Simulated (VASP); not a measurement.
# Cu (I4/mmm) in VASP: a series of runs

Cu is run at these levels: LDA; tasks: single point.

Program: VASP 6.6.1. These are calculated values, not measurements. Logs are shortened: lines on timing, memory, paths and dates and some standing lists are left out, and cuts for length are marked.

**1. The cell of the first run**

It takes space group I4/mmm (No. 139, tetragonal). The conventional cell has a = 2.893 Å, b = 2.893 Å, c = 2.559 Å, α = 90.00°, β = 90.00°, γ = 90.00°. Within 3.2 Å of Cu (site symmetry 4/mmm) lie 14 Cu at 2.41 to 2.89 Å.

**2. Single point, LDA (10.71 Å³/atom)**

INCAR

```
SYSTEM = Cu
ALGO     = Normal         ! electronic algorithm
EDIFF    = 1E-6           ! SCF threshold, eV
ENCUT    = 820            ! plane-wave cutoff, eV
GGA      = CA             ! functional
GGA_COMPAT= .False.      
ISIF     = 2              ! what is computed and relaxed
ISMEAR   = 0              ! smearing method
LASPH    = .True.         ! aspherical terms in the spheres
LCHARG   = .True.         ! write CHGCAR
LELF     = .True.         ! ELF
LREAL    = .False.        ! projectors in reciprocal space
LVHAR    = .True.       
LWAVE    = .False.        ! write WAVECAR
NBANDS   = 16             ! bands
NELM     = 120            ! most SCF steps
PREC     = Accurate       ! precision mode
SIGMA    = 0.15           ! smearing width, eV
```

KPOINTS

```
k-points
0
Gamma
  24 24 24
  0 0 0
```

POSCAR

```
Cu
1.0
   -1.4465752522      1.4465752522      1.2796404681
    1.4465752522     -1.4465752522      1.2796404681
    1.4465752522      1.4465752522     -1.2796404681
Cu
1
Direct
    0.0000000000      0.0000000000      0.0000000000
```

Potentials or basis: VASP PAW LDA potentials, release 64 (Cu_sv_GW).

Run with:

```
$ cat potpaw_LDA.64/Cu_sv_GW/POTCAR > POTCAR
$ mpirun -np 1 vasp_std > vasp.out
```

OUTCAR:

```text
SYSTEM = Cu
   EDIFF = 1E-6
   ENCUT = 820
   GGA = CA
   ISIF = 2
   ISMEAR = 0
   LASPH = .True.
   LREAL = .False.
   NELM = 120
   PREC = Accurate

 ion  position               nearest neighbor table
   1  0.000  0.000  0.000-

  LATTYP: Found a body centered tetragonal cell.
 ALAT       =     2.8931505044
 C/A-ratio  =     0.8846000000

  Lattice vectors:

 A1 = (  -1.4465752522,   1.4465752522,   1.2796404681)
 A2 = (   1.4465752522,  -1.4465752522,   1.2796404681)
 A3 = (   1.4465752522,   1.4465752522,  -1.2796404681)

Analysis of symmetry for initial positions (statically):
=====================================================================
 Subroutine PRICEL returns:
 Original cell was already a primitive cell.

 Routine SETGRP: Setting up the symmetry group for a
 body centered tetragonal supercell.

 Subroutine GETGRP returns: Found 16 space group operations
 (whereof 16 operations were pure point group operations)
 out of a pool of 16 trial point group operations.

The static configuration has the point symmetry D_4h.

Analysis of symmetry for dynamics (positions and initial velocities):
=====================================================================
 Subroutine PRICEL returns:
 Original cell was already a primitive cell.

 Routine SETGRP: Setting up the symmetry group for a
 body centered tetragonal supercell.

 Subroutine GETGRP returns: Found 16 space group operations
 (whereof 16 operations were pure point group operations)
 out of a pool of 16 trial point group operations.

The dynamic configuration has the point symmetry D_4h.

 Subroutine INISYM returns: Found 16 space group operations
 (whereof 16 operations are pure point group operations),
 and found     1 'primitive' translations

----------------------------------------------------------------------------------------

                                     Primitive cell

  volume of cell :      10.7110

  direct lattice vectors                    reciprocal lattice vectors
    -1.446575252  1.446575252  1.279640468     0.000000000  0.345643961  0.390734751
     1.446575252 -1.446575252  1.279640468     0.345643961  0.000000000  0.390734751
     1.446575252  1.446575252 -1.279640468     0.345643961  0.345643961  0.000000000

  length of vectors
     2.413014639  2.413014639  2.413014639     0.521673647  0.521673647  0.488814377

  position of ions in fractional coordinates (direct lattice)
     0.000000000  0.000000000  0.000000000

  ion indices of the primitive-cell ions
   primitive index   ion index
                 1           1

----------------------------------------------------------------------------------------

 KPOINTS: k-points

Automatic generation of k-mesh.
 Grid dimensions read from file:
 generate k-points for:   24   24   24

 Generating k-lattice:

  Cartesian coordinates                     Fractional coordinates (reciprocal lattice)
     0.000000000  0.014401832  0.016280615     0.041666667  0.000000000  0.000000000
     0.014401832  0.000000000  0.016280615     0.000000000  0.041666667  0.000000000
     0.014401832  0.014401832  0.000000000     0.000000000  0.000000000  0.041666667

  Length of vectors
     0.021736402  0.021736402  0.020367266

  Shift w.r.t. Gamma in fractional coordinates (k-lattice)
     0.000000000  0.000000000  0.000000000

 Subroutine IBZKPT returns following result:
 ===========================================

 Found   1063 irreducible k-points:

 Following reciprocal coordinates:
            Coordinates               Weight
  0.000000  0.000000  0.000000      1.000000
  0.041667 -0.000000  0.000000      8.000000
  0.083333 -0.000000  0.000000      8.000000
  0.125000  0.000000  0.000000      8.000000
  0.166667 -0.000000  0.000000      8.000000
  0.208333 -0.000000  0.000000      8.000000
[... 16 lines left out ...]
  0.416667  0.041667  0.000000     16.000000
  0.458333  0.041667  0.000000     16.000000
 [... further k-points ...]
   k-points           NKPTS =   1063   k-points in BZ     NKDIM =   1063   number of bands    NBANDS=     16
   number of dos      NEDOS =    301   number of ions     NIONS =      1
   total plane-waves  NPLWV =  13824
   dimension x,y,z NGX =    24 NGY =   24 NGZ =   24
   dimension x,y,z NGXF=    48 NGYF=   48 NGZF=   48
   ions per type =               1
   NGX,Y,Z   is equivalent  to a cutoff of  16.53, 16.53, 16.53 a.u.
   NGXF,Y,Z  is equivalent  to a cutoff of  33.07, 33.07, 33.07 a.u.
 SYSTEM =  Cu
   PREC   = accura    normal or accurate (medium, high low for compatibility)
   ISTART =      0    job   : 0-new  1-cont  2-samecut
   ICHARG =      2    charge: 1-file 2-atom 10-const
   ISPIN  =      1    spin polarized calculation?
   LNONCOLLINEAR =      F non collinear calculations
   LSORBIT =      F    spin-orbit coupling
   LASPH  =      T    aspherical Exc in radial PAW
   ENCUT  =  820.0 eV  60.27 Ry    7.76 a.u.   5.63  5.63  5.63*2*pi/ulx,y,z
   NELM   =    120;   NELMIN=  2; NELMDL= -5     # of ELM steps
   EDIFF  = 0.1E-05   stopping-criterion for ELM
   LREAL  =      F    real-space projection
   EDIFFG = 0.1E-04   stopping-criterion for IOM
   NSW    =      0    number of steps for IOM
   IBRION =     -1    ionic relax: 0-MD 1-quasi-New 2-CG
   NFREE  =      0    steps in history (QN), initial steepest desc. (CG)
   ISIF   =      2    stress and relaxation
   ISYM   =      2    0-nonsym 1-usesym 2-fastsym
   POTIM  = 0.5000    time-step for ionic-motion
   TEBEG  =    0.0;   TEEND  =   0.0 temperature during run
   PSTRESS=    0.0 pullay stress
   NELECT =      19.0000    total number of electrons
   NUPDOWN=      -1.0000    fix difference up-down
   EMIN   =  10.00;   EMAX   =-10.00  energy-range for DOS
   EFERMI =   0.00;   METHOD = LEGACY
   ISMEAR =     0;   SIGMA  =   0.15  broadening in eV -4-tet -1-fermi 0-gaus
   EFERMI_NEDOS =   21; number of points for ismear=-14 and -15
   IALGO  =     38    algorithm
   IMIX   =      4    mixing-type and parameters
     AMIX     =   0.40;   BMIX     =  1.00
     AMIX_MAG =   1.60;   BMIX_MAG =  1.00
  volume/ion in A,a.u.               =      10.71        72.28
  Fermi-wavevector in a.u.,A,eV,Ry     =   1.981752  3.744969 53.434731  3.927342
  Thomas-Fermi vector in A             =   3.001778
   LORBIT       =      0    0 simple, 1 ext, 2 COOP (PROOUT), +10 PAW based schemes
   GGA     = CA    functional components
   LHFCALC =     F    Hartree Fock is set to
   AEXX    =    0.0000 exact exchange contribution
   IVDW    =     0    specifies the selected vdW correction
   LEPSILON=     F    determine dielectric tensor
   LRPA    =     F    only Hartree local field effects (RPA)
 non-spin polarized calculation
 Gauss-broadening in eV      SIGMA  =   0.15
  energy-cutoff  :      820.00
  volume of cell :       10.71
 maximum number of plane-waves:       590
   NGX = 11   NGY = 11   NGZ = 11

 number of electron      19.0000001 magnetization

 Free energy of the ion-electron system (eV)
  ---------------------------------------------------
  ext. energy  EPLUGINS =         0.00000000
  ---------------------------------------------------
  free energy    TOTEN  =        -4.81509044 eV

  energy without entropy =       -4.81106487  energy(sigma->0) =       -4.81307765

 E-fermi :   8.4950     XC(G=0): -14.4686

 val. band max:        8.4919883143   @ k =   0.3333   0.0833   0.0833
 cond. band min:       8.5001028798   @ k =   0.5000   0.3333   0.0000
 fundamental gap:      0.0081145655
 Fermi energy:         8.4949815547

 k-point     1 :       0.0000    0.0000    0.0000
  band No.  band energies     occupation
      1    -103.3012      2.00000
      2     -61.1773      2.00000
      3     -61.1628      2.00000
      4     -61.1628      2.00000
      5      -1.7120      2.00000
      6       4.6464      2.00000
[... 8 lines left out ...]
     15      37.6321      0.00000
     16      38.9420      0.00000

 k-point     2 :       0.0417   -0.0000    0.0000
  band No.  band energies     occupation
      1    -103.3007      2.00000
      2     -61.1791      2.00000
      3     -61.1639      2.00000
      4     -61.1638      2.00000
      5      -1.6363      2.00000
      6       4.6577      2.00000
[... 8 lines left out ...]
     15      37.6663      0.00000
     16      38.1590      0.00000

 k-point     3 :       0.0833   -0.0000    0.0000
  band No.  band energies     occupation
      1    -103.2994      2.00000
      2     -61.1858      2.00000
      3     -61.1670      2.00000
      4     -61.1664      2.00000
      5      -1.4107      2.00000
      6       4.6796      2.00000
[... 8 lines left out ...]
     15      37.2848      0.00000
     16      37.8338      0.00000

 k-point     4 :       0.1250    0.0000    0.0000
  band No.  band energies     occupation
      1    -103.2972      2.00000
      2     -61.1981      2.00000
      3     -61.1719      2.00000
      4     -61.1684      2.00000
      5      -1.0404      2.00000
      6       4.6797      2.00000
[... 8 lines left out ...]
     15      36.4122      0.00000
     16      38.1727      0.00000
[... 324 lines left out ...]
 k-point    22 :       0.3750    0.0417    0.0000
  band No.  band energies     occupation
      1    -103.2760      2.00000
      2     -61.3242      2.00000
      3     -61.2180      2.00000
      4     -61.1797      2.00000
      5       2.6915      2.00000
      6       4.0602      2.00000
[... 8 lines left out ...]
     15      33.8832      0.00000
     16      41.1626      0.00000

 k-point    23 :       0.4167    0.0417    0.0000
  band No.  band energies     occupation
      1    -103.2742      2.00000
      2     -61.3343      2.00000
      3     -61.2220      2.00000
      4     -61.1803      2.00000
      5       2.8093      2.00000
      6       4.0001      2.00000
[... 8 lines left out ...]
     15      33.8669      0.00000
     16      41.7765      0.00000

 k-point    24 :       0.4583    0.0417    0.0000
  band No.  band energies     occupation
      1    -103.2733      2.00000
      2     -61.3392      2.00000
      3     -61.2243      2.00000
      4     -61.1804      2.00000
      5       2.8467      2.00000
      6       3.9703      2.00000
[... 8 lines left out ...]
     15      33.8959      0.00000
     16      42.3529      0.00000

 [... further k-points ...]

------------------------ aborting loop because EDIFF is reached ----------------------------------------

  FORCE on cell =-STRESS in cart. coord.  units (eV):
  Direction    XX          YY          ZZ          XY          YZ          ZX
  --------------------------------------------------------------------------------------
  -------------------------------------------------------------------------------------
  Total        0.1902909      0.1902909      0.3394446      0.0000000      0.0000000      0.0000000
  in kB       28.4641779     28.4641779     50.7749516      0.0000000      0.0000000      0.0000000
  external PRESSURE =      35.9011025 kB  Pullay stress =       0.0000000 kB

 VOLUME and BASIS-vectors are now :
 -----------------------------------------------------------------------------
  energy-cutoff  :      820.00
  volume of cell :       10.71
      direct lattice vectors                 reciprocal lattice vectors
    -1.446575252  1.446575252  1.279640468     0.000000000  0.345643961  0.390734751
     1.446575252 -1.446575252  1.279640468     0.345643961  0.000000000  0.390734751
     1.446575252  1.446575252 -1.279640468     0.345643961  0.345643961  0.000000000

 POSITION                                       TOTAL-FORCE (eV/Angst)
 -----------------------------------------------------------------------------------
      0.00000      0.00000      0.00000         0.000000     -0.000000      0.000000
 -----------------------------------------------------------------------------------
    total drift:                                0.000000      0.000000      0.000000

  FREE ENERGIE OF THE ION-ELECTRON SYSTEM (eV)
  ---------------------------------------------------
  free  energy   TOTEN  =        -4.8150904399 eV

  energy  without entropy=       -4.8110648665  energy(sigma->0) =       -4.81307765
```

Wall time 2.6 min (1 thread of Intel Xeon Platinum 8488C (Sapphire Rapids), shared host); peak memory 0.51 GiB.

What came out:

* Free energy: -4.8151 eV
* Pressure: 3.6 GPa
* Band gap on the k mesh: zero (an odd number of electrons rules out a gap without spin polarisation)

Caveat: the cell stands under pressure.

**3. Single point, LDA (10.49 Å³/atom)**

This run uses another cell than the first one, of 10.49 Å³/atom.

INCAR

```
ALGO = Normal
EDIFF = 1E-6
ENCUT = 820
GGA_COMPAT = F
ISIF = 2
ISMEAR = 0
LASPH = T
LCHARG = T
LELF = T
LREAL = F
LVHAR = T
LWAVE = F
NBANDS = 16
NELM = 120
PREC = Accurate
SIGMA = 0.15
```

KPOINTS

```
k-points
0
Gamma
  24 24 24
```

POSCAR

```
Cu
1.0
   -1.4223222088      1.4223222088      1.2965889255
    1.4223222088     -1.4223222088      1.2965889255
    1.4223222088      1.4223222088     -1.2965889255
Cu
1
Direct
    0.0000000000      0.0000000000      0.0000000000
```

Potentials or basis: VASP PAW LDA potentials, release 64 (Cu_sv_GW).

Run with:

```
$ cat potpaw_LDA.64/Cu_sv_GW/POTCAR > POTCAR
$ mpirun -np 1 vasp_std > vasp.out
```

It took 5.9 min on 1 thread of AMD EPYC 7R43 (Zen 3), shared host; peak memory 0.47 GiB.

It converged, with:

```yaml
Free_energy: -4.8074 eV
Pressure: 8.0 GPa
Band_gap_on_the_k_mesh: zero (an odd number of electrons rules out a gap without spin polarisation)
```

Stress tensor (GPa, compression positive):
```
7.55 0.00 0.00
0.00 7.55 0.00
0.00 0.00 8.76
```

Levels at points of the mesh, in eV from the Fermi level:
```csv
k point,band 7,band 8,band 9,band 10,band 11,band 12,band 13,band 14
"(0.00, 0.00, 0.00)",-3.38,-3.38,-2.62,-2.13,25.14,25.14,27.96,29.67
"(0.50, 0.00, 0.00)",-2.39,-1.96,-1.44,-0.67,5.39,17.69,17.98,22.14
"(0.50, 0.50, 0.00)",-2.72,-2.31,-1.49,-1.45,4.28,20.23,21.01,24.52
"(0.50, 0.50, 0.50)",-1.68,-1.68,-1.57,7.40,7.40,11.28,13.67,14.64
```

Caveat: the cell stands under pressure.
